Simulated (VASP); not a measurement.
A run of VASP 6.6.1 is set up as follows.

File INCAR:

```
PREC = Accurate
ENCUT = 600
EDIFF = 1E-6
ISMEAR = 0
SIGMA = 0.15
LREAL = False
LASPH = True
NELM = 120
ALGO = Normal
ISIF = 2
LWAVE = False
LCHARG = False
GGA = PE
NBANDS = 34
GGA_COMPAT = False
```

File KPOINTS:

```
Automatic mesh
0
Gamma
  2 3 3
```

Contents of POSCAR:

```
Ta3BN3
1.0
    6.1176201530      0.0000000000      0.0000000000
    0.0000000000      2.0573545364      3.8861867144
    0.0000000000     -2.0573545364      3.8861867144
Ta B N
3 1 3
Direct
    0.2575297328      0.5595089789      0.5595089789
    0.7424702672      0.5595089789      0.5595089789
    0.0000000000      0.8483205252      0.8483205252
    0.0000000000      0.1736175409      0.1736175409
    0.0000000000      0.3708560516      0.3708560516
    0.5000000000      0.2306017748      0.9051618897
    0.5000000000      0.9051618897      0.2306017748
```

Potentials or basis: VASP PAW PBE potentials, release 64 (Ta_pv, B, N).

Command:

```sh
$ cat potpaw_PBE.64/Ta_pv/POTCAR potpaw_PBE.64/B/POTCAR potpaw_PBE.64/N/POTCAR > POTCAR
$ mpirun -np 1 vasp_std > vasp.out
```

Estimate the band gap on the k mesh.

zero (an odd number of electrons rules out a gap without spin polarisation).

Predict the largest force.

0.044 eV/Å.

What does it give for the pressure?

0.3 GPa.

Forces in eV/Å, atoms in the order of the input:
```
Ta  -0.034  0.000 -0.012
Ta   0.034  0.000 -0.012
Ta   0.000  0.000  0.044
B    0.000  0.000 -0.020
N    0.000  0.000 -0.013
N    0.000  0.034  0.007
N    0.000 -0.034  0.007
```

Caveat: the k points lie up to 0.58 Å⁻¹ apart, too coarse for converged energies and pressures of a metal; spin-orbit coupling is left out, which moves the levels of the heavy elements; an odd number of electrons without spin polarisation forces a metal; a magnetic or distorted state may lie lower.

Run time: the PBE single point behind this (7 atoms in its input) took 49 s (wall time) on one MPI rank of Intel Xeon (Emerald Rapids). The host was shared with other jobs, which can slow a run.
